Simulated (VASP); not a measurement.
# Gd (Im-3m) in VASP: further runs, part 2 of 2

VASP 6.6.1. Earlier steps stand in the parts before.

### Step 5. Single point, PBE, collinear spin, zero start

This run uses another cell than the first one, of 33.22 Å³/atom.

File INCAR:

```
PREC = Accurate ; ENCUT = 520
EDIFF = 1E-7 ; ISMEAR = -1
SIGMA = 0.05 ; LREAL = False
LASPH = True ; NELM = 150
ALGO = Normal ; ISIF = 2
LWAVE = False ; LCHARG = False
ISPIN = 2 ; MAGMOM = 0
LORBIT = 11 ; NUPDOWN = 0.0
LMAXMIX = 6 ; GGA = PE
NBANDS = 19
```

File KPOINTS:

```
Automatic mesh
0
Gamma
  8 8 8
```

File POSCAR:

```
Gd
1.0
   -2.0250000000      2.0250000000      2.0250000000
    2.0250000000     -2.0250000000      2.0250000000
    2.0250000000      2.0250000000     -2.0250000000
Gd
1
Direct
    0.0000000000      0.0000000000      0.0000000000
```

Potentials or basis: VASP PAW PBE potentials, release 64 (Gd).

Command:

```console
cat potpaw_PBE.64/Gd/POTCAR > POTCAR
mpirun -np 1 vasp_std > vasp.out
```

OUTCAR:

```text
PREC = Accurate
   ENCUT = 520
   EDIFF = 1E-7
   ISMEAR = -1
   LREAL = False
   LASPH = True
   NELM = 150
   ISIF = 2
   ISPIN = 2
   LORBIT = 11
   NUPDOWN = 0.0
   GGA = PE

 ion  position               nearest neighbor table
   1  0.000  0.000  0.000-

  LATTYP: Found a body centered cubic cell.
 ALAT       =     4.0500000000

  Lattice vectors:

 A1 = (  -2.0250000000,   2.0250000000,   2.0250000000)
 A2 = (   2.0250000000,  -2.0250000000,   2.0250000000)
 A3 = (   2.0250000000,   2.0250000000,  -2.0250000000)

Analysis of symmetry for initial positions (statically):
=====================================================================
 Subroutine PRICEL returns:
 Original cell was already a primitive cell.

 Routine SETGRP: Setting up the symmetry group for a
 body centered cubic supercell.

 Subroutine GETGRP returns: Found 48 space group operations
 (whereof 48 operations were pure point group operations)
 out of a pool of 48 trial point group operations.

The static configuration has the point symmetry O_h .

Analysis of symmetry for dynamics (positions and initial velocities):
=====================================================================
 Subroutine PRICEL returns:
 Original cell was already a primitive cell.

 Routine SETGRP: Setting up the symmetry group for a
 body centered cubic supercell.

 Subroutine GETGRP returns: Found 48 space group operations
 (whereof 48 operations were pure point group operations)
 out of a pool of 48 trial point group operations.

The dynamic configuration has the point symmetry O_h .

Analysis of structural, dynamic, and magnetic symmetry:
=====================================================================
 Subroutine PRICEL returns:
 Original cell was already a primitive cell.

 Routine SETGRP: Setting up the symmetry group for a
 body centered cubic supercell.

 Subroutine GETGRP returns: Found 48 space group operations
 (whereof 48 operations were pure point group operations)
 out of a pool of 48 trial point group operations.

The overall configuration has the point symmetry O_h .

[... 133 lines left out ...]

 number of electron      18.0000000 magnetization       0.0000000

 number of electron      18.0000011 magnetization      -0.0000004

 Free energy of the ion-electron system (eV)
  ---------------------------------------------------
  ext. energy  EPLUGINS =         0.00000000
  ---------------------------------------------------
  free energy    TOTEN  =        -4.65505053 eV

  energy without entropy =       -4.43188222  energy(sigma->0) =       -4.54346638

 E-fermi :   2.2752     XC(G=0):  -9.8772

 val. band max:        3.0214464095   @ k =   0.5000   0.5000   0.2500
 cond. band min:       2.2786411943   @ k =   0.5000   0.5000   0.1250
 fundamental gap:     -0.7428052152
 Fermi energy:         3.0235112367

 spin component 1

 k-point     1 :       0.0000    0.0000    0.0000
  band No.  band energies     occupation
      1     -39.4792      1.00000
      2     -17.1780      1.00000
      3     -17.1780      1.00000
      4     -17.1780      1.00000
      5      -1.9916      1.00000
      6       2.3345      1.00000
[... 517 lines left out ...]
     18      13.4080      0.00000
     19      14.8950      0.00000

 [... further k-points ...]

 spin component 2

 k-point     1 :       0.0000    0.0000    0.0000
  band No.  band energies     occupation
      1     -39.7101      1.00000
      2     -17.2709      1.00000
      3     -17.2709      1.00000
      4     -17.2709      1.00000
      5      -1.1923      1.00000
      6       2.0885      0.97670
[... 517 lines left out ...]
     18      13.8686      0.00000
     19      15.4281      0.00000

 [... further k-points ...]

------------------------ aborting loop because EDIFF is reached ----------------------------------------

  FORCE on cell =-STRESS in cart. coord.  units (eV):
  Direction    XX          YY          ZZ          XY          YZ          ZX
  --------------------------------------------------------------------------------------
  -------------------------------------------------------------------------------------
  Total       -0.2453475     -0.2453475     -0.2453475     -0.0000000      0.0000000     -0.0000000
  in kB      -11.8346986    -11.8346986    -11.8346986     -0.0000000      0.0000000     -0.0000000
  external PRESSURE =     -11.8346986 kB  Pullay stress =       0.0000000 kB

 VOLUME and BASIS-vectors are now :
 -----------------------------------------------------------------------------
  energy-cutoff  :      520.00
  volume of cell :       33.22
      direct lattice vectors                 reciprocal lattice vectors
    -2.025000000  2.025000000  2.025000000     0.000000000  0.246913580  0.246913580
     2.025000000 -2.025000000  2.025000000     0.246913580  0.000000000  0.246913580
     2.025000000  2.025000000 -2.025000000     0.246913580  0.246913580  0.000000000

 POSITION                                       TOTAL-FORCE (eV/Angst)
 -----------------------------------------------------------------------------------
      0.00000      0.00000      0.00000        -0.000000      0.000000      0.000000
 -----------------------------------------------------------------------------------
    total drift:                                0.000000      0.000000      0.000000

  FREE ENERGIE OF THE ION-ELECTRON SYSTEM (eV)
  ---------------------------------------------------
  free  energy   TOTEN  =        -4.6550505326 eV

  energy  without entropy=       -4.4318822191  energy(sigma->0) =       -4.54346638

 total charge

# of ion       s       p       d       f       tot
--------------------------------------------------
    1        2.055   5.524   0.374   7.403  15.357

 magnetization (x)

# of ion       s       p       d       f       tot
--------------------------------------------------
    1        0.009   0.038   0.174  -0.836  -0.615
```

OSZICAR:

```text
N       E                     dE             d eps       ncg     rms          rms(c)
DAV:   1     0.945372610173E+02    0.94537E+02   -0.61618E+03  2861   0.476E+03
[... 13 lines left out ...]
DAV:  89    -0.465505194569E+01    0.30596E-06   -0.73052E-07  2824   0.171E-02    0.859E-03
DAV:  90    -0.465505156022E+01    0.38546E-06   -0.11551E-06  3479   0.216E-02    0.696E-03
DAV:  91    -0.465505119373E+01    0.36649E-06   -0.18522E-07  2456   0.769E-03    0.654E-03
DAV:  92    -0.465505088451E+01    0.30922E-06   -0.10190E-07  1842   0.325E-03    0.638E-03
DAV:  93    -0.465505071151E+01    0.17300E-06   -0.18851E-08  1227   0.264E-03    0.572E-03
DAV:  94    -0.465505056550E+01    0.14601E-06   -0.10243E-08  1147   0.214E-03    0.547E-03
DAV:  95    -0.465505053264E+01    0.32856E-07   -0.94636E-09  1147   0.258E-03
   1 F= -.46550505E+01 E0= -.45434664E+01  d E =-.223168E+00  mag=    -0.0000
```

Run time: 2.6 min. Hardware: 1 thread of AMD EPYC 9R45 (Zen 5), shared host; peak memory 0.17 GiB.

Results:

```
Free energy                                           : -4.6551 eV
Pressure                                              : -1.2 GPa
Net moment                                            : 0.00 μB per cell
Site moments                                          : Gd -0.61 μB
Valence electrons inside the program's atomic spheres : Gd 15.36
```

Caveat: spin-orbit coupling is left out, which moves the levels of the heavy elements; the total moment is fixed, so each spin has its own Fermi level; semilocal functionals describe open f shells poorly, which spoils levels, moments and volumes.

### Step 6. Overview

| task | level | spin | fixed moment (μB) | cell | k mesh | cutoff (eV) | second try | gap on the mesh (eV) | pressure (GPa) | moment (μB) |
| --- | --- | --- | --- | --- | --- | --- | --- | --- | --- | --- |
| single point | PBEsol | collinear, ferromagnetic start | - | a = 3.531 Å, angles 109.5°, 1 atom | 9 × 9 × 9 | 690 | not_converged | none | -2.8 | 7.62 |
| relaxation of cell and atoms | r2SCAN | collinear, ferromagnetic start | - | relaxed to 2 GPa from a = 3.507 Å, angles 109.5°, 1 atom | 9 × 9 × 9 | 600 | - | none | 2.0 | 7.96 |
| relaxation of cell and atoms | r2SCAN | collinear, ferromagnetic start | - | relaxed to 5 GPa from a = 3.507 Å, angles 109.5°, 1 atom | 9 × 9 × 9 | 600 | - | none | 5.0 | 7.96 |
| single point | PBE | collinear, zero start | 0.0 | a = 3.507 Å, angles 109.5°, 1 atom | 8 × 8 × 8 | 520 | - | - | -1.2 | 0.00 |

Alike in all rows: potentials or basis VASP PAW PBE potentials, release 64 (Gd); smearing fermi-dirac 0.05 eV.

Caveats: spin-orbit coupling is left out, which moves the levels of the heavy elements; semilocal functionals describe open f shells poorly, which spoils levels, moments and volumes; the PAW data sets were made with another functional, which shifts forces and pressure a little (at least some runs); the cell is relaxed towards a set pressure, so the run minimises the enthalpy, not the energy (at least some runs); the total moment is fixed, so each spin has its own Fermi level (at least some runs).

Total energies depend on the potentials used, so only differences within one code and one set of settings carry meaning.

The gap in the log of VASP goes by the Fermi energy; the results here count the filled bands.